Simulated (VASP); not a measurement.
# Li in VASP: notebook

Li is run at these levels: PBE; tasks: relaxation of the atoms.

Everything below comes from runs of VASP 6.6.1. Logs are shortened: lines on timing, memory, paths and dates and some standing lists are left out, and cuts for length are marked.

**1. The cell of the first run**

The cell holds a slab with vacuum, 2 atoms: a = 3.055 Å, b = 3.055 Å, c = 22.501 Å, α = 90.00°, β = 90.00°, γ = 120.00°.

**2. Relaxation of the atoms, PBE**

INCAR

```
PREC = Accurate ; ENCUT = 520
EDIFF = 1E-6 ; ISMEAR = -1
SIGMA = 0.05 ; LREAL = False
LASPH = True ; NELM = 60
ALGO = Normal ; ISIF = 2
LWAVE = False ; LCHARG = False
LDIPOL = True ; IDIPOL = 3
DIPOL = 0.5 0.5 0.500 ; GGA = PE
IBRION = 2 ; NSW = 60
EDIFFG = -0.01
```

KPOINTS

```
regular mesh
0
Gamma
  15 15 1
```

POSCAR

```
Li
1.0
    3.0545772082      0.0000000000      0.0000000000
   -1.5272886041      2.6453414601      0.0000000000
    0.0000000000      0.0000000000     22.5014000000
Li
2
Direct
    0.8333333330      0.1666666670      0.4444176352
    0.1666666670      0.8333333330      0.5555823648
```

Potentials or basis: VASP PAW PBE potentials, release 64 (Li_sv).

Started as:

```bash
cat potpaw_PBE.64/Li_sv/POTCAR > POTCAR
mpirun -np 1 vasp_std > vasp.out
```

OUTCAR:

```text
PREC = Accurate
   ENCUT = 520
   EDIFF = 1E-6
   ISMEAR = -1
   LREAL = False
   LASPH = True
   NELM = 60
   ISIF = 2
   GGA = PE
   IBRION = 2
   NSW = 60
   EDIFFG = -0.01

 ion  position               nearest neighbor table
   1  0.833  0.167  0.444-
   2  0.167  0.833  0.556-

  LATTYP: Found a hexagonal cell.
 ALAT       =     3.0545772082
 C/A-ratio  =     7.3664531836

  Lattice vectors:

 A1 = (   3.0545772082,   0.0000000000,   0.0000000000)
 A2 = (  -1.5272886041,   2.6453414601,   0.0000000000)
 A3 = (   0.0000000000,   0.0000000000,  22.5014000000)

Analysis of symmetry for initial positions (statically):
=====================================================================
 Subroutine PRICEL returns:
 Original cell was already a primitive cell.

 Routine SETGRP: Setting up the symmetry group for a
 hexagonal supercell.

 Subroutine GETGRP returns: Found 12 space group operations
 (whereof  4 operations were pure point group operations)
 out of a pool of 24 trial point group operations.

The static configuration has the point symmetry C_2h.
 The point group associated with its full space group is D_3d.

Analysis of symmetry for dynamics (positions and initial velocities):
=====================================================================
 Subroutine PRICEL returns:
 Original cell was already a primitive cell.

 Routine SETGRP: Setting up the symmetry group for a
 hexagonal supercell.

 Subroutine GETGRP returns: Found 12 space group operations
 (whereof  4 operations were pure point group operations)
 out of a pool of 24 trial point group operations.

The dynamic configuration has the point symmetry C_2h.
 The point group associated with its full space group is D_3d.

 Subroutine INISYM returns: Found 12 space group operations
 (whereof  4 operations are pure point group operations),
 and found     1 'primitive' translations

----------------------------------------------------------------------------------------

                                     Primitive cell

  volume of cell :     181.8203

  direct lattice vectors                    reciprocal lattice vectors
     3.054577208  0.000000000  0.000000000     0.327377549  0.189011516  0.000000000
    -1.527288604  2.645341460  0.000000000     0.000000000  0.378023032  0.000000000
     0.000000000  0.000000000 22.501400000     0.000000000  0.000000000  0.044441679

  length of vectors
     3.054577208  3.054577208 22.501400000     0.378023032  0.378023032  0.044441679

  position of ions in fractional coordinates (direct lattice)
     0.833333333  0.166666667  0.444417635
     0.166666667  0.833333333  0.555582365

  ion indices of the primitive-cell ions
   primitive index   ion index
                 1           1
                 2           2

----------------------------------------------------------------------------------------

 KPOINTS: regular mesh

Automatic generation of k-mesh.
 Grid dimensions read from file:
 generate k-points for:   15   15    1

 Generating k-lattice:

  Cartesian coordinates                     Fractional coordinates (reciprocal lattice)
     0.021825170  0.012600768  0.000000000     0.066666667  0.000000000  0.000000000
     0.000000000  0.025201535  0.000000000     0.000000000  0.066666667  0.000000000
     0.000000000  0.000000000  0.044441679     0.000000000  0.000000000  1.000000000

  Length of vectors
     0.025201535  0.025201535  0.044441679

  Shift w.r.t. Gamma in fractional coordinates (k-lattice)
     0.000000000  0.000000000  0.000000000

 Subroutine IBZKPT returns following result:
 ===========================================

 Found     27 irreducible k-points:

 Following reciprocal coordinates:
            Coordinates               Weight
  0.000000  0.000000  0.000000      1.000000
  0.066667  0.000000  0.000000      6.000000
  0.133333  0.000000  0.000000      6.000000
  0.200000  0.000000  0.000000      6.000000
  0.266667  0.000000  0.000000      6.000000
  0.333333  0.000000  0.000000      6.000000
[... 16 lines left out ...]
  0.333333  0.200000  0.000000     12.000000
  0.400000  0.200000  0.000000      6.000000
 [... further k-points ...]
   k-points           NKPTS =     27   k-points in BZ     NKDIM =     27   number of bands    NBANDS=      7
   number of dos      NEDOS =    301   number of ions     NIONS =      2
   total plane-waves  NPLWV =  96768
   dimension x,y,z NGX =    24 NGY =   24 NGZ =  168
   dimension x,y,z NGXF=    48 NGYF=   48 NGZF=  336
   ions per type =               2
   NGX,Y,Z   is equivalent  to a cutoff of  13.06, 13.06, 12.41 a.u.
   NGXF,Y,Z  is equivalent  to a cutoff of  26.12, 26.12, 24.82 a.u.
 SYSTEM =  unknown system
   PREC   = accura    normal or accurate (medium, high low for compatibility)
   ISTART =      0    job   : 0-new  1-cont  2-samecut
   ICHARG =      2    charge: 1-file 2-atom 10-const
   ISPIN  =      1    spin polarized calculation?
   LNONCOLLINEAR =      F non collinear calculations
   LSORBIT =      F    spin-orbit coupling
   LASPH  =      T    aspherical Exc in radial PAW
   ENCUT  =  520.0 eV  38.22 Ry    6.18 a.u.   5.68  5.68 41.84*2*pi/ulx,y,z
   NELM   =     60;   NELMIN=  2; NELMDL= -5     # of ELM steps
   EDIFF  = 0.1E-05   stopping-criterion for ELM
   LREAL  =      F    real-space projection
   EDIFFG = -.1E-01   stopping-criterion for IOM
   NSW    =     60    number of steps for IOM
   IBRION =      2    ionic relax: 0-MD 1-quasi-New 2-CG
   NFREE  =      1    steps in history (QN), initial steepest desc. (CG)
   ISIF   =      2    stress and relaxation
   ISYM   =      2    0-nonsym 1-usesym 2-fastsym
   POTIM  = 0.5000    time-step for ionic-motion
   TEBEG  =    0.0;   TEEND  =   0.0 temperature during run
   PSTRESS=    0.0 pullay stress
   NELECT =       6.0000    total number of electrons
   NUPDOWN=      -1.0000    fix difference up-down
   EMIN   =  10.00;   EMAX   =-10.00  energy-range for DOS
   EFERMI =   0.00;   METHOD = LEGACY
   ISMEAR =    -1;   SIGMA  =   0.05  broadening in eV -4-tet -1-fermi 0-gaus
   EFERMI_NEDOS =   21; number of points for ismear=-14 and -15
   IALGO  =     38    algorithm
   IMIX   =      4    mixing-type and parameters
     AMIX     =   0.40;   BMIX     =  1.00
     AMIX_MAG =   1.60;   BMIX_MAG =  1.00
  volume/ion in A,a.u.               =      90.91       613.49
  Fermi-wavevector in a.u.,A,eV,Ry     =   0.525103  0.992301  3.751577  0.275733
  Thomas-Fermi vector in A             =   1.545169
   LORBIT       =      0    0 simple, 1 ext, 2 COOP (PROOUT), +10 PAW based schemes
   GGA     = PE    functional components
   LHFCALC =     F    Hartree Fock is set to
   AEXX    =    0.0000 exact exchange contribution
   IVDW    =     0    specifies the selected vdW correction
   LEPSILON=     F    determine dielectric tensor
   LRPA    =     F    only Hartree local field effects (RPA)
 conjugate gradient relaxation of ions
 non-spin polarized calculation
  energy-cutoff  :      520.00
  volume of cell :      181.82
 maximum number of plane-waves:      4931
 NGX is ok and might be reduce to    24
   NGX = 11   NGY = 11   NGZ = 83

--------------------------------------- Ionic step        1  -------------------------------------------

 number of electron       5.9999996 magnetization

 Free energy of the ion-electron system (eV)
  ---------------------------------------------------
  ext. energy  EPLUGINS =         0.00000000
  ---------------------------------------------------
  free energy    TOTEN  =        -3.30024500 eV

  energy without entropy =       -3.29521943  energy(sigma->0) =       -3.29773221

------------------------ aborting loop because EDIFF is reached ----------------------------------------

  FORCE on cell =-STRESS in cart. coord.  units (eV):
  Direction    XX          YY          ZZ          XY          YZ          ZX
  --------------------------------------------------------------------------------------
  -------------------------------------------------------------------------------------
  Total        0.1463799      0.1463799     -0.3522620      0.0000000     -0.0000000      0.0000000
  in kB        1.2898812      1.2898812     -3.1040880      0.0000000     -0.0000000      0.0000000
  external PRESSURE =      -0.1747752 kB  Pullay stress =       0.0000000 kB
[... 125 lines left out ...]
  FREE ENERGIE OF THE ION-ELECTRON SYSTEM (eV)
  ---------------------------------------------------
  free  energy   TOTEN  =        -3.3102633600 eV

  energy  without entropy=       -3.3045667477  energy(sigma->0) =       -3.30741505

 dipolmoment           0.000000      0.000000     -0.000000 electrons x Angstroem

--------------------------------------- Ionic step        5  -------------------------------------------

 number of electron       5.9999998 magnetization

------------------------ aborting loop because EDIFF is reached ----------------------------------------
[... 31 lines left out ...]
--------------------------------------- Ionic step        6  -------------------------------------------

 number of electron       6.0000001 magnetization

 dipolmoment           0.000000      0.000000      0.000000 electrons x Angstroem

 Free energy of the ion-electron system (eV)
  ---------------------------------------------------
  ext. energy  EPLUGINS =         0.00000000
  ---------------------------------------------------
  free energy    TOTEN  =        -3.31075954 eV

  energy without entropy =       -3.30480352  energy(sigma->0) =       -3.30778153

 E-fermi :  -2.3699     XC(G=0):  -2.2847

 val. band max:       -2.3699974122   @ k =   0.4667   0.0000   0.0000
 cond. band min:      -2.1969333716   @ k =   0.2667   0.2667   0.0000
 fundamental gap:      0.1730640406
 Fermi energy:        -2.3698976804

 k-point     1 :       0.0000    0.0000    0.0000
  band No.  band energies     occupation
      1     -49.2948      2.00000
      2     -49.2806      2.00000
      3      -5.5299      2.00000
      4      -3.5424      2.00000
      5      -2.1043      0.00981
      6       0.5758      0.00000
      7       0.8227      0.00000
[... 221 lines left out ...]
 k-point    24 :       0.4000    0.2000    0.0000
  band No.  band energies     occupation
      1     -49.2761      2.00000
      2     -49.2732      2.00000
      3      -1.5941      0.00000
      4      -0.8576      0.00000
      5       1.3578      0.00000
      6       1.6041      0.00000
      7       3.4557      0.00000

 [... further k-points ...]

------------------------ aborting loop because EDIFF is reached ----------------------------------------

 vacuum level on the upper side and lower side of the slab       (xc-potential included)        -0.208        -0.208

  FORCE on cell =-STRESS in cart. coord.  units (eV):
  Direction    XX          YY          ZZ          XY          YZ          ZX
  --------------------------------------------------------------------------------------
  -------------------------------------------------------------------------------------
  Total        0.1462012      0.1462012     -0.0378998      0.0000000      0.0000000      0.0000000
  in kB        1.2883066      1.2883066     -0.3339683      0.0000000      0.0000000      0.0000000
  external PRESSURE =       0.7475483 kB  Pullay stress =       0.0000000 kB
[... 17 lines left out ...]
  FREE ENERGIE OF THE ION-ELECTRON SYSTEM (eV)
  ---------------------------------------------------
  free  energy   TOTEN  =        -3.3107595438 eV

  energy  without entropy=       -3.3048035244  energy(sigma->0) =       -3.30778153

 reached required accuracy - stopping structural energy minimisation

 vacuum level on the upper side and lower side of the slab         0.873         0.873
```

Run time: 1.8 min. Hardware: 1 thread of Intel Xeon Platinum 8259CL at 2.50GHz (Skylake/Cascade Lake), shared host; peak memory 0.29 GiB.

What came out:

- Free energy: -3.3108 eV
- Energy gained by relaxing: 5.3 meV/atom
- Ionic steps: 6
- Band gap on the k mesh: zero (bands 3 and 4 overlap by 2.84 eV)

Forces in eV/Å, atoms in the order of the input:
```
Li   0.000  0.000  0.002
Li   0.000  0.000 -0.002
```

The path:
```
step  energy change (eV)  largest force (eV/Å)  pressure (GPa)
   1              0.0000                0.1294           -0.02
   2             -0.0016                0.1201           -0.01
   3             -0.0055                0.0899            0.01
   4             -0.0100                0.0302            0.06
   5             -0.0037                0.1188            0.16
   6             -0.0105                0.0021            0.07
```

Final structure:
```yaml
crystal:
  lattice:
    - [3.05458, 0.00000, 0.00000]
    - [-1.52729, 2.64534, 0.00000]
    - [0.00000, 0.00000, 22.50140]
  atoms:
    - { symbol: Li, position: [0.83333, 0.16667, 0.44787] }
    - { symbol: Li, position: [0.16667, 0.83333, 0.55213] }
```

Caveat: the cutoff is under 1.25 times the usual one of these potentials, so pressure, stress and relaxed cells hold a basis-set (Pulay) error.

[end of part 1 of 2]
